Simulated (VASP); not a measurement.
# Pr2B (Fmmm) in VASP: relaxation of cell and atoms with PBE

Aim: the relaxation of cell and atoms of Pr2B with PBE.

Everything below comes from runs of VASP 6.6.1. Logs are shortened: lines on timing, memory, paths and dates and some standing lists are left out, and cuts for length are marked.

## Step 1: The cell of the first run

It takes space group Fmmm (No. 69, orthorhombic). The conventional cell has a = 6.348 Å, b = 6.994 Å, c = 7.415 Å, α = 90.00°, β = 90.00°, γ = 90.00°. Within 2.6 Å of Pr (site symmetry mm2) lie 1 B at 1.99 Å. B (site symmetry mmm) has 2 Pr at 1.99 Å within 2.6 Å.

The cell was generated, and may not be a known phase.

## Step 2: Relaxation of cell and atoms, PBE

INCAR

```
PREC = Accurate ; ENCUT = 500
EDIFF = 1E-7 ; ISMEAR = 0
SIGMA = 0.2 ; LREAL = False
LASPH = True ; NELM = 200
ALGO = Normal ; ISIF = 3
LWAVE = False ; LCHARG = False
GGA = PE ; IBRION = 2
NSW = 36 ; EDIFFG = -0.08
GGA_COMPAT = False ; NELMIN = 4
LMAXMIX = 6
```

KPOINTS

```
Automatic mesh
0
Gamma
  5 5 5
```

POSCAR

```
Pr2B
1.0
    0.0000000000      3.4967857100      3.7074349900
    3.1741033900      0.0000000000      3.7074349900
    3.1741033900      3.4967857100      0.0000000000
Pr B
2 1
Direct
    0.7678648900      0.7678648900      0.2321351100
    0.2321351100      0.2321351100      0.7678648900
    0.5000000000      0.5000000000      0.5000000000
```

Potentials or basis: VASP PAW PBE potentials, release 64 (Pr_3, B), 4f in core.

Launch:

```
$ cat potpaw_PBE.64/Pr_3/POTCAR potpaw_PBE.64/B/POTCAR > POTCAR
$ mpirun -np 1 vasp_std > vasp.out
```

OUTCAR:

```text
PREC = Accurate
   ENCUT = 500
   EDIFF = 1E-7
   ISMEAR = 0
   LREAL = False
   LASPH = True
   NELM = 200
   ISIF = 3
   GGA = PE
   IBRION = 2
   NSW = 36
   EDIFFG = -0.08
   NELMIN = 4

 ion  position               nearest neighbor table
   1  0.768  0.768  0.232-   3 1.99   2 3.19   2 3.19   2 3.44   2 3.51   2 3.51
   2  0.232  0.232  0.768-   3 1.99   1 3.19   1 3.19   1 3.44   1 3.51   1 3.51
   3  0.500  0.500  0.500-   1 1.99   2 1.99

  LATTYP: Found a face centered orthorhombic cell.
 ALAT       =     6.3482067800
 B/A-ratio  =     1.1016609355
 C/A-ratio  =     1.1680259067

  Lattice vectors:

 A1 = (   0.0000000000,   3.4967857100,   3.7074349900)
 A2 = (   3.1741033900,   0.0000000000,   3.7074349900)
 A3 = (   3.1741033900,   3.4967857100,   0.0000000000)

Analysis of symmetry for initial positions (statically):
=====================================================================
 Subroutine PRICEL returns:
 Original cell was already a primitive cell.

 Routine SETGRP: Setting up the symmetry group for a
 face centered orthorhombic supercell.

 Subroutine GETGRP returns: Found  8 space group operations
 (whereof  8 operations were pure point group operations)
 out of a pool of  8 trial point group operations.

The static configuration has the point symmetry D_2h.

Analysis of symmetry for dynamics (positions and initial velocities):
=====================================================================
 Subroutine PRICEL returns:
 Original cell was already a primitive cell.

 Routine SETGRP: Setting up the symmetry group for a
 face centered orthorhombic supercell.

 Subroutine GETGRP returns: Found  8 space group operations
 (whereof  8 operations were pure point group operations)
 out of a pool of  8 trial point group operations.

The dynamic configuration has the point symmetry D_2h.

 Subroutine INISYM returns: Found  8 space group operations
 (whereof  8 operations are pure point group operations),
 and found     1 'primitive' translations

----------------------------------------------------------------------------------------

                                     Primitive cell

  volume of cell :      82.2988

  direct lattice vectors                    reciprocal lattice vectors
     0.000000000  3.496785710  3.707434990    -0.157524799  0.142988459  0.134864131
     3.174103390  0.000000000  3.707434990     0.157524799 -0.142988459  0.134864131
     3.174103390  3.496785710  0.000000000     0.157524799  0.142988459 -0.134864131

  length of vectors
     5.096330494  4.880574406  4.722546202     0.251889055  0.251889055  0.251889055

  position of ions in fractional coordinates (direct lattice)
     0.767864890  0.767864890  0.232135110
     0.232135110  0.232135110  0.767864890
     0.500000000  0.500000000  0.500000000

  ion indices of the primitive-cell ions
   primitive index   ion index
                 1           1
                 2           2
                 3           3

----------------------------------------------------------------------------------------

 KPOINTS: Automatic mesh

Automatic generation of k-mesh.
 Grid dimensions read from file:
 generate k-points for:    5    5    5

 Generating k-lattice:

  Cartesian coordinates                     Fractional coordinates (reciprocal lattice)
    -0.031504960  0.028597692  0.026972826     0.200000000 -0.000000000  0.000000000
     0.031504960 -0.028597692  0.026972826    -0.000000000  0.200000000 -0.000000000
     0.031504960  0.028597692 -0.026972826     0.000000000  0.000000000  0.200000000

  Length of vectors
     0.050377811  0.050377811  0.050377811

  Shift w.r.t. Gamma in fractional coordinates (k-lattice)
     0.000000000  0.000000000  0.000000000

 Subroutine IBZKPT returns following result:
 ===========================================

 Found     27 irreducible k-points:

 Following reciprocal coordinates:
            Coordinates               Weight
  0.000000  0.000000  0.000000      1.000000
  0.200000  0.000000  0.000000      8.000000
  0.400000  0.000000  0.000000      8.000000
  0.200000  0.200000  0.000000      2.000000
  0.400000  0.200000  0.000000      8.000000
 -0.400000  0.200000  0.000000      8.000000
[... 16 lines left out ...]
 -0.400000 -0.000000  0.400000      4.000000
 -0.400000  0.200000  0.400000      4.000000
 [... further k-points ...]
   k-points           NKPTS =     27   k-points in BZ     NKDIM =     27   number of bands    NBANDS=     16
   number of dos      NEDOS =    301   number of ions     NIONS =      3
   total plane-waves  NPLWV =  51840
   dimension x,y,z NGX =    40 NGY =   36 NGZ =   36
   dimension x,y,z NGXF=    80 NGYF=   72 NGZF=   72
   ions per type =               2   1
   NGX,Y,Z   is equivalent  to a cutoff of  13.05, 12.26, 12.67 a.u.
   NGXF,Y,Z  is equivalent  to a cutoff of  26.10, 24.53, 25.35 a.u.
 SYSTEM =  unknown system
   PREC   = accura    normal or accurate (medium, high low for compatibility)
   ISTART =      0    job   : 0-new  1-cont  2-samecut
   ICHARG =      2    charge: 1-file 2-atom 10-const
   ISPIN  =      1    spin polarized calculation?
   LNONCOLLINEAR =      F non collinear calculations
   LSORBIT =      F    spin-orbit coupling
   LASPH  =      T    aspherical Exc in radial PAW
   ENCUT  =  500.0 eV  36.75 Ry    6.06 a.u.   9.29  8.90  8.61*2*pi/ulx,y,z
   NELM   =    200;   NELMIN=  4; NELMDL= -5     # of ELM steps
   EDIFF  = 0.1E-06   stopping-criterion for ELM
   LREAL  =      F    real-space projection
   EDIFFG = -.8E-01   stopping-criterion for IOM
   NSW    =     36    number of steps for IOM
   IBRION =      2    ionic relax: 0-MD 1-quasi-New 2-CG
   NFREE  =      1    steps in history (QN), initial steepest desc. (CG)
   ISIF   =      3    stress and relaxation
   ISYM   =      2    0-nonsym 1-usesym 2-fastsym
   POTIM  = 0.5000    time-step for ionic-motion
   TEBEG  =    0.0;   TEEND  =   0.0 temperature during run
   PSTRESS=    0.0 pullay stress
   NELECT =      25.0000    total number of electrons
   NUPDOWN=      -1.0000    fix difference up-down
   EMIN   =  10.00;   EMAX   =-10.00  energy-range for DOS
   EFERMI =   0.00;   METHOD = LEGACY
   ISMEAR =     0;   SIGMA  =   0.20  broadening in eV -4-tet -1-fermi 0-gaus
   EFERMI_NEDOS =   21; number of points for ismear=-14 and -15
   IALGO  =     38    algorithm
   IMIX   =      4    mixing-type and parameters
     AMIX     =   0.40;   BMIX     =  1.00
     AMIX_MAG =   1.60;   BMIX_MAG =  1.00
  volume/ion in A,a.u.               =      27.43       185.13
  Fermi-wavevector in a.u.,A,eV,Ry     =   1.100501  2.079645 16.478038  1.211102
  Thomas-Fermi vector in A             =   2.236913
   LORBIT       =      0    0 simple, 1 ext, 2 COOP (PROOUT), +10 PAW based schemes
   GGA     = PE    functional components
   LHFCALC =     F    Hartree Fock is set to
   AEXX    =    0.0000 exact exchange contribution
   IVDW    =     0    specifies the selected vdW correction
   LEPSILON=     F    determine dielectric tensor
   LRPA    =     F    only Hartree local field effects (RPA)
 conjugate gradient relaxation of ions
 non-spin polarized calculation
 Gauss-broadening in eV      SIGMA  =   0.20
  energy-cutoff  :      500.00
  volume of cell :       82.30
 maximum number of plane-waves:      2113
 NGX is ok and might be reduce to    40

--------------------------------------- Ionic step        1  -------------------------------------------

 number of electron      25.0000000 magnetization

 Free energy of the ion-electron system (eV)
  ---------------------------------------------------
  ext. energy  EPLUGINS =         0.00000000
  ---------------------------------------------------
  free energy    TOTEN  =       -10.19246954 eV

  energy without entropy =      -10.11493526  energy(sigma->0) =      -10.15370240

------------------------ aborting loop because EDIFF is reached ----------------------------------------

  FORCE on cell =-STRESS in cart. coord.  units (eV):
  Direction    XX          YY          ZZ          XY          YZ          ZX
  --------------------------------------------------------------------------------------
  -------------------------------------------------------------------------------------
  Total        1.4544177     -0.7621818     20.9742922      0.0000000      0.0000000      0.0000000
  in kB       28.3143177    -14.8380065    408.3234006      0.0000000      0.0000000      0.0000000
  external PRESSURE =     140.5999039 kB  Pullay stress =       0.0000000 kB
[... 1010 lines left out ...]
      2     -32.2147      2.00000
      3     -15.0434      2.00000
      4     -14.9548      2.00000
      5     -14.8682      2.00000
      6     -14.7289      2.00000
[... 8 lines left out ...]
     15       6.0440      0.00000
     16       6.3071      0.00000

 [... further k-points ...]

[... ionic steps 4 to 28 ...]

--------------------------------------- Ionic step       29  -------------------------------------------

 number of electron      25.0000000 magnetization

------------------------ aborting loop because EDIFF is reached ----------------------------------------

  FORCE on cell =-STRESS in cart. coord.  units (eV):
  Direction    XX          YY          ZZ          XY          YZ          ZX
  --------------------------------------------------------------------------------------
  -------------------------------------------------------------------------------------
  Total        0.1892906      0.2804917     -0.2080585      0.0000000      0.0000000      0.0000000
  in kB        4.1179510      6.1019997     -4.5262403      0.0000000      0.0000000      0.0000000
  external PRESSURE =       1.8979035 kB  Pullay stress =       0.0000000 kB
[... 59 lines left out ...]
  energy  without entropy=      -15.2655787915  energy(sigma->0) =      -15.29094797

--------------------------------------- Ionic step       31  -------------------------------------------

 number of electron      25.0000000 magnetization

 Free energy of the ion-electron system (eV)
  ---------------------------------------------------
  ext. energy  EPLUGINS =         0.00000000
  ---------------------------------------------------
  free energy    TOTEN  =       -15.32012747 eV

  energy without entropy =      -15.26852727  energy(sigma->0) =      -15.29432737

 E-fermi :   4.0476     XC(G=0): -10.1212

 val. band max:        4.0378894692   @ k =  -0.4000   0.4000   0.0000
 cond. band min:       4.0567630505   @ k =  -0.4000   0.2000   0.0000
 fundamental gap:      0.0188735813
 Fermi energy:         4.0476122513

 k-point     1 :       0.0000    0.0000    0.0000
  band No.  band energies     occupation
      1     -32.2461      2.00000
      2     -32.1203      2.00000
      3     -14.8698      2.00000
      4     -13.6517      2.00000
      5     -13.5363      2.00000
      6     -13.5345      2.00000
[... 477 lines left out ...]
  FREE ENERGIE OF THE ION-ELECTRON SYSTEM (eV)
  ---------------------------------------------------
  free  energy   TOTEN  =       -15.3201274689 eV

  energy  without entropy=      -15.2685272712  energy(sigma->0) =      -15.29432737

 reached required accuracy - stopping structural energy minimisation
```

It took 18 min on 1 thread of Intel Xeon Platinum 8488C (Sapphire Rapids), shared host; peak memory 0.24 GiB.

Results:

| Property | Result |
| --- | --- |
| Free energy | -15.3201 eV |
| Relaxed volume | 24.73 Å³/atom |
| Relaxed cell | a = 7.058 Å, b = 7.060 Å, c = 3.340 Å, α = 76.29°, β = 76.34°, γ = 27.37° |
| Space group after relaxing (to 0.1 Å) | I4/mmm (No. 139) |
| Energy gained by relaxing | 1709.2 meV/atom |
| Ionic steps | 31 |
| Pressure after relaxing | 0.0 GPa |
| Largest force after relaxing | 0.041 eV/Å |
| Band gap on the k mesh | zero (an odd number of electrons rules out a gap without spin polarisation) |

Forces in eV/Å, atoms in the order of the input:
```
Pr   0.000  0.000  0.041
Pr   0.000  0.000 -0.041
B    0.000  0.000  0.000
```

Stress tensor (GPa, compression positive):
```
-0.05  0.00  0.00
 0.00  0.02  0.00
 0.00  0.00  0.07
```

Step by step:
| step | energy change (eV) | largest force (eV/Å) | pressure (GPa) | volume (Å³) |
| --- | --- | --- | --- | --- |
| 1 | 0.0000 | 6.8998 | 14.06 | 82.30 |
| 2 | -2.2656 | 0.0374 | -9.36 | 111.25 |
| 3 | -2.8513 | 1.0823 | -5.49 | 99.27 |
| 4 | -2.8521 | 1.1478 | -5.25 | 98.86 |
| 5 | -2.8513 | 1.2059 | -5.03 | 98.50 |
| 6 | -3.3995 | 1.3390 | -4.21 | 87.17 |
| 7 | -3.9391 | 0.9440 | 14.31 | 58.04 |
| 8 | -4.0503 | 1.3792 | 1.71 | 69.48 |
| 9 | -4.0961 | 1.3339 | 4.53 | 65.62 |
| 10 | -4.3754 | 0.5348 | 3.13 | 64.07 |
| 11 | -4.4512 | 0.5452 | 7.30 | 61.37 |
| 12 | -4.6758 | 0.6578 | -0.53 | 68.84 |
| 13 | -4.6804 | 0.7432 | -1.18 | 69.83 |
| 14 | -4.6788 | 0.8710 | -2.35 | 71.81 |
| 15 | -4.6816 | 0.7901 | -1.59 | 70.48 |
| 16 | -4.7701 | 0.6132 | -1.46 | 71.59 |
| 17 | -4.9695 | 0.0995 | -0.41 | 74.39 |
| 18 | -4.4073 | 2.2766 | 6.69 | 77.65 |
| 19 | -4.9704 | 0.7180 | 0.97 | 75.31 |
| 20 | -4.9738 | 0.6343 | 0.82 | 75.15 |
| 21 | -5.0063 | 0.6374 | -0.19 | 77.49 |
| 22 | -5.0066 | 0.6469 | -0.39 | 78.00 |
| 23 | -5.0444 | 0.4829 | -0.53 | 77.35 |
| 24 | -5.0954 | 0.1684 | -0.84 | 75.38 |
| 25 | -5.0959 | 0.0839 | -0.83 | 75.61 |
| 26 | -5.1080 | 0.0705 | 0.53 | 73.52 |
| 27 | -5.1081 | 0.0690 | 0.68 | 73.32 |
| 28 | -5.1198 | 0.1101 | 0.41 | 73.50 |
| 29 | -5.1237 | 0.1592 | 0.19 | 73.65 |
| 30 | -5.1238 | 0.1509 | 0.22 | 73.63 |
| 31 | -5.1277 | 0.0408 | 0.01 | 74.20 |

Final structure:
```
Pr B
1.0
     0.00000    2.35924    6.65205
     2.36411    0.00000    6.65205
     2.36411    2.35924    0.00000
Pr B
2 1
Direct
  0.87803 0.87803 0.12197
  0.12197 0.12197 0.87803
  0.50000 0.50000 0.50000
```

Caveat: a cell axis changed by over 15 % at a fixed basis, so the end point is rough; spin-orbit coupling is left out, which moves the levels of the heavy elements; the 4f electrons are frozen in the core, so they carry no moment and show no levels; the relaxation stopped at a loose force limit of 0.08 eV/Å, so its end isn't a converged minimum.
